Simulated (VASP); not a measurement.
Set up this calculation in VASP 6.6.1, as the native input.

```
Task                   : single point
Functional             : PBEsol
Potentials or basis    : VASP PAW PBE potentials, release 64 (As)
Cutoff                 : 500 eV
k mesh                 : 6 × 6 × 6
Occupations            : gaussian, width 0.1 eV
Spin                   : no spin polarisation
Dipole correction      : no
Further INCAR settings : ALGO = Normal; EDIFF = 1e-06; NBANDS = 12
```

The structure of As lies in POSCAR:

```
As
1.0
    0.0000000000      2.8264095920      2.8264095920
    2.8264095920      0.0000000000      2.8264095920
    2.8264095920      2.8264095920      0.0000000000
As
2
Direct
    0.5000000000      0.5000000000      0.5000000000
    0.7500000000      0.7500000000      0.7500000000
```

This isn't the form of As at room conditions, which is rhombohedral.

The input as run:

INCAR

```
SYSTEM = As
  ALGO = Normal
  EDIFF = 1E-6
  ENCUT = 500
  GGA = PS
  GGA_COMPAT = .False.
  ISIF = 2
  ISMEAR = 0
  LASPH = .True.
  LCHARG = .False.
  LREAL = .False.
  LWAVE = .False.
  NBANDS = 12
  NELM = 120
  PREC = Accurate
  SIGMA = 0.1
```

KPOINTS

```
k-points
0
Gamma
  6 6 6
  0 0 0
```

Potentials or basis: VASP PAW PBE potentials, release 64 (As).

The run is started by

```sh
$ cat potpaw_PBE.64/As/POTCAR > POTCAR
$ mpirun -np 1 vasp_std > vasp.out
```

It gave:

* Pressure: 15.6 GPa
* Band gap on the k mesh: zero (bands 5 and 6 overlap by 1.63 eV)

Caveat: the cell stands under pressure; the PAW data sets were made with another functional, which shifts forces and pressure a little.

Wall time 7.1 s on 1 thread of Intel Xeon 8481C (shared host), peak memory 0.16 GiB.
